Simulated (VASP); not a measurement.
# Sn (Immm) in VASP: notebook

Runs on Sn. Level: PBEsol. Tasks: single point.

Program: VASP 6.6.1. These are calculated values, not measurements. Logs are shortened: lines on timing, memory, paths and dates and some standing lists are left out, and cuts for length are marked.

## Step 1: The cell of the first run

Symmetry: Immm, No. 71, orthorhombic system. Conventional cell: a = 3.453 Å, b = 3.551 Å, c = 4.443 Å, α = 90.00°, β = 90.00°, γ = 90.00°. Within 4.5 Å of Sn (site symmetry mmm) lie 14 Sn at 3.33 to 4.44 Å.

## Step 2: Single point, PBEsol (strain +0.000 along x and y, -0.050 along z)

INCAR reads:

```
SYSTEM = Sn
  PREC = Accurate
  ENCUT = 520
  EDIFF = 1E-6
  ISMEAR = 0
  SIGMA = 0.15
  LREAL = .False.
  LASPH = .True.
  NELM = 100
  ALGO = Fast
  ISIF = 2
  LWAVE = .False.
  LCHARG = .False.
  GGA = PS
  NBANDS = 13
```

KPOINTS reads:

```
regular mesh
0
Gamma
  20 20 20
  0 0 0
```

POSCAR reads:

```
Sn
1.0
   -1.7265390000      1.7755470000      2.2214249000
    1.7265390000     -1.7755470000      2.2214249000
    1.7265390000      1.7755470000     -2.2214249000
Sn
1
Direct
    0.0000000000      0.0000000000      0.0000000000
```

Potentials or basis: VASP PAW PBE potentials, release 64 (Sn_d).

Launch:

```console
$ cat potpaw_PBE.64/Sn_d/POTCAR > POTCAR
$ mpirun -np 1 vasp_std > vasp.out
```

OUTCAR:

```text
SYSTEM = Sn
   PREC = Accurate
   ENCUT = 520
   EDIFF = 1E-6
   ISMEAR = 0
   LREAL = .False.
   LASPH = .True.
   NELM = 100
   ISIF = 2
   GGA = PS

 ion  position               nearest neighbor table
   1  0.000  0.000  0.000-

  LATTYP: Found a body centered orthorhombic cell.
 ALAT       =     3.4530780000
 B/A-ratio  =     1.0283851103
 C/A-ratio  =     1.2866346489

  Lattice vectors:

 A1 = (  -1.7265390000,   1.7755470000,   2.2214249000)
 A2 = (   1.7265390000,  -1.7755470000,   2.2214249000)
 A3 = (   1.7265390000,   1.7755470000,  -2.2214249000)

Analysis of symmetry for initial positions (statically):
=====================================================================
 Subroutine PRICEL returns:
 Original cell was already a primitive cell.

 Routine SETGRP: Setting up the symmetry group for a
 body centered orthorhombic supercell.

 Subroutine GETGRP returns: Found  8 space group operations
 (whereof  8 operations were pure point group operations)
 out of a pool of  8 trial point group operations.

The static configuration has the point symmetry D_2h.

Analysis of symmetry for dynamics (positions and initial velocities):
=====================================================================
 Subroutine PRICEL returns:
 Original cell was already a primitive cell.

 Routine SETGRP: Setting up the symmetry group for a
 body centered orthorhombic supercell.

 Subroutine GETGRP returns: Found  8 space group operations
 (whereof  8 operations were pure point group operations)
 out of a pool of  8 trial point group operations.

The dynamic configuration has the point symmetry D_2h.

 Subroutine INISYM returns: Found  8 space group operations
 (whereof  8 operations are pure point group operations),
 and found     1 'primitive' translations

----------------------------------------------------------------------------------------

                                     Primitive cell

  volume of cell :      27.2396

  direct lattice vectors                    reciprocal lattice vectors
    -1.726539000  1.775547000  2.221424900     0.000000000  0.281603359  0.225080758
     1.726539000 -1.775547000  2.221424900     0.289596702  0.000000000  0.225080758
     1.726539000  1.775547000 -2.221424900     0.289596702  0.281603359  0.000000000

  length of vectors
     3.326895348  3.326895348  3.326895348     0.360502149  0.366780039  0.403938983

  position of ions in fractional coordinates (direct lattice)
     0.000000000  0.000000000  0.000000000

  ion indices of the primitive-cell ions
   primitive index   ion index
                 1           1

----------------------------------------------------------------------------------------

 KPOINTS: regular mesh

Automatic generation of k-mesh.
 Grid dimensions read from file:
 generate k-points for:   20   20   20

 Generating k-lattice:

  Cartesian coordinates                     Fractional coordinates (reciprocal lattice)
     0.000000000  0.014080168  0.011254038     0.050000000  0.000000000 -0.000000000
     0.014479835  0.000000000  0.011254038     0.000000000  0.050000000  0.000000000
     0.014479835  0.014080168  0.000000000    -0.000000000  0.000000000  0.050000000

  Length of vectors
     0.018025107  0.018339002  0.020196949

  Shift w.r.t. Gamma in fractional coordinates (k-lattice)
     0.000000000  0.000000000  0.000000000

 Subroutine IBZKPT returns following result:
 ===========================================

 Found   1166 irreducible k-points:

 Following reciprocal coordinates:
            Coordinates               Weight
  0.000000  0.000000  0.000000      1.000000
  0.050000  0.000000  0.000000      4.000000
  0.100000  0.000000 -0.000000      4.000000
  0.150000  0.000000 -0.000000      4.000000
  0.200000  0.000000 -0.000000      4.000000
  0.250000  0.000000  0.000000      4.000000
[... 16 lines left out ...]
 -0.450000  0.050000  0.000000      8.000000
 -0.400000  0.050000  0.000000      8.000000
 [... further k-points ...]
   k-points           NKPTS =   1166   k-points in BZ     NKDIM =   1166   number of bands    NBANDS=     13
   number of dos      NEDOS =    301   number of ions     NIONS =      1
   total plane-waves  NPLWV =  21952
   dimension x,y,z NGX =    28 NGY =   28 NGZ =   28
   dimension x,y,z NGXF=    56 NGYF=   56 NGZF=   56
   ions per type =               1
   NGX,Y,Z   is equivalent  to a cutoff of  13.99, 13.99, 13.99 a.u.
   NGXF,Y,Z  is equivalent  to a cutoff of  27.98, 27.98, 27.98 a.u.
 SYSTEM =  Sn
   PREC   = accura    normal or accurate (medium, high low for compatibility)
   ISTART =      0    job   : 0-new  1-cont  2-samecut
   ICHARG =      2    charge: 1-file 2-atom 10-const
   ISPIN  =      1    spin polarized calculation?
   LNONCOLLINEAR =      F non collinear calculations
   LSORBIT =      F    spin-orbit coupling
   LASPH  =      T    aspherical Exc in radial PAW
   ENCUT  =  520.0 eV  38.22 Ry    6.18 a.u.   6.19  6.19  6.19*2*pi/ulx,y,z
   NELM   =    100;   NELMIN=  2; NELMDL= -5     # of ELM steps
   EDIFF  = 0.1E-05   stopping-criterion for ELM
   LREAL  =      F    real-space projection
   EDIFFG = 0.1E-04   stopping-criterion for IOM
   NSW    =      0    number of steps for IOM
   IBRION =     -1    ionic relax: 0-MD 1-quasi-New 2-CG
   NFREE  =      0    steps in history (QN), initial steepest desc. (CG)
   ISIF   =      2    stress and relaxation
   ISYM   =      2    0-nonsym 1-usesym 2-fastsym
   POTIM  = 0.5000    time-step for ionic-motion
   TEBEG  =    0.0;   TEEND  =   0.0 temperature during run
   PSTRESS=    0.0 pullay stress
   NELECT =      14.0000    total number of electrons
   NUPDOWN=      -1.0000    fix difference up-down
   EMIN   =  10.00;   EMAX   =-10.00  energy-range for DOS
   EFERMI =   0.00;   METHOD = LEGACY
   ISMEAR =     0;   SIGMA  =   0.15  broadening in eV -4-tet -1-fermi 0-gaus
   EFERMI_NEDOS =   21; number of points for ismear=-14 and -15
   IALGO  =     68    algorithm
   IMIX   =      4    mixing-type and parameters
     AMIX     =   0.40;   BMIX     =  1.00
     AMIX_MAG =   1.60;   BMIX_MAG =  1.00
  volume/ion in A,a.u.               =      27.24       183.82
  Fermi-wavevector in a.u.,A,eV,Ry     =   1.311346  2.478085 23.396980  1.719630
  Thomas-Fermi vector in A             =   2.441814
   LORBIT       =      0    0 simple, 1 ext, 2 COOP (PROOUT), +10 PAW based schemes
   GGA     = PS    functional components
   LHFCALC =     F    Hartree Fock is set to
   AEXX    =    0.0000 exact exchange contribution
   IVDW    =     0    specifies the selected vdW correction
   LEPSILON=     F    determine dielectric tensor
   LRPA    =     F    only Hartree local field effects (RPA)
 non-spin polarized calculation
 RMM-DIIS sequential band-by-band and
 Gauss-broadening in eV      SIGMA  =   0.15
  energy-cutoff  :      520.00
  volume of cell :       27.24
 maximum number of plane-waves:       752
 NGX is ok and might be reduce to    28

 number of electron      14.0000001 magnetization

 Free energy of the ion-electron system (eV)
  ---------------------------------------------------
  ext. energy  EPLUGINS =         0.00000000
  ---------------------------------------------------
  free energy    TOTEN  =        -4.23441729 eV

  energy without entropy =       -4.22913100  energy(sigma->0) =       -4.23177414

 E-fermi :   7.9647     XC(G=0): -10.4917

 val. band max:        7.9606751989   @ k =  -0.2500  -0.4000   0.0500
 cond. band min:       7.9653110977   @ k =  -0.2500  -0.3000   0.0500
 fundamental gap:      0.0046358988
 Fermi energy:         7.9647295133

 k-point     1 :       0.0000    0.0000    0.0000
  band No.  band energies     occupation
      1     -13.5264      2.00000
      2     -13.5113      2.00000
      3     -13.4606      2.00000
      4     -13.4593      2.00000
      5     -13.3880      2.00000
      6      -3.1837      2.00000
      7      15.4551      0.00000
      8      15.4722      0.00000
      9      15.9891      0.00000
     10      18.7423      0.00000
     11      19.4264      0.00000
     12      20.0941      0.00000
     13      20.1299      0.00000

 k-point     2 :       0.0500    0.0000    0.0000
  band No.  band energies     occupation
      1     -13.5247      2.00000
      2     -13.5091      2.00000
      3     -13.4598      2.00000
      4     -13.4593      2.00000
      5     -13.3887      2.00000
      6      -3.1330      2.00000
      7      14.8343      0.00000
      8      15.4310      0.00000
      9      15.8560      0.00000
     10      18.4030      0.00000
     11      19.8061      0.00000
     12      20.2482      0.00000
     13      20.7126      0.00000

 k-point     3 :       0.1000    0.0000   -0.0000
  band No.  band energies     occupation
      1     -13.5200      2.00000
      2     -13.5039      2.00000
      3     -13.4592      2.00000
      4     -13.4561      2.00000
      5     -13.3902      2.00000
      6      -2.9808      2.00000
      7      13.4683      0.00000
      8      15.3360      0.00000
      9      15.5171      0.00000
     10      18.1233      0.00000
     11      20.1182      0.00000
     12      20.5047      0.00000
     13      21.1780      0.00000
[... 305 lines left out ...]
 k-point    23 :      -0.4500    0.0500    0.0000
  band No.  band energies     occupation
      1     -13.5155      2.00000
      2     -13.4988      2.00000
      3     -13.4630      2.00000
      4     -13.3703      2.00000
      5     -13.3382      2.00000
      6       0.4662      2.00000
      7       4.1713      2.00000
      8      12.8520      0.00000
      9      14.1098      0.00000
     10      17.5580      0.00000
     11      18.0701      0.00000
     12      18.8943      0.00000
     13      21.3561      0.00000

 k-point    24 :      -0.4000    0.0500    0.0000
  band No.  band energies     occupation
      1     -13.5131      2.00000
      2     -13.4978      2.00000
      3     -13.4617      2.00000
      4     -13.3757      2.00000
      5     -13.3518      2.00000
      6      -0.2508      2.00000
      7       5.2739      2.00000
      8      13.0774      0.00000
      9      14.1555      0.00000
     10      17.4844      0.00000
     11      18.1841      0.00000
     12      18.9851      0.00000
     13      21.8958      0.00000

 [... further k-points ...]

------------------------ aborting loop because EDIFF is reached ----------------------------------------

  FORCE on cell =-STRESS in cart. coord.  units (eV):
  Direction    XX          YY          ZZ          XY          YZ          ZX
  --------------------------------------------------------------------------------------
  -------------------------------------------------------------------------------------
  Total       -0.2057437     -0.3026576     -0.2751367     -0.0000000      0.0000000      0.0000000
  in kB      -12.1014379    -17.8017184    -16.1829951     -0.0000000      0.0000000      0.0000000
  external PRESSURE =     -15.3620505 kB  Pullay stress =       0.0000000 kB

 VOLUME and BASIS-vectors are now :
 -----------------------------------------------------------------------------
  energy-cutoff  :      520.00
  volume of cell :       27.24
      direct lattice vectors                 reciprocal lattice vectors
    -1.726539000  1.775547000  2.221424900     0.000000000  0.281603359  0.225080758
     1.726539000 -1.775547000  2.221424900     0.289596702  0.000000000  0.225080758
     1.726539000  1.775547000 -2.221424900     0.289596702  0.281603359  0.000000000

 POSITION                                       TOTAL-FORCE (eV/Angst)
 -----------------------------------------------------------------------------------
      0.00000      0.00000      0.00000         0.000000      0.000000     -0.000000
 -----------------------------------------------------------------------------------
    total drift:                               -0.000000     -0.000000     -0.000000

  FREE ENERGIE OF THE ION-ELECTRON SYSTEM (eV)
  ---------------------------------------------------
  free  energy   TOTEN  =        -4.2344172920 eV

  energy  without entropy=       -4.2291309955  energy(sigma->0) =       -4.23177414
```

Run time: 3.9 min. Hardware: 1 thread of Intel Xeon 6975P-C (Granite Rapids), shared host; peak memory 0.46 GiB.

Results:

```
Free energy            : -4.2344 eV
Pressure               : -1.5 GPa
Band gap on the k mesh : zero (bands 7 and 8 overlap by 9.67 eV)
```

Caveat: the cell differs from its parent crystal (strain +0.000 along x and y, -0.050 along z); the PAW data sets were made with another functional, which shifts forces and pressure a little; spin-orbit coupling is left out, which moves the levels of the heavy elements.

[end of part 1 of 2]
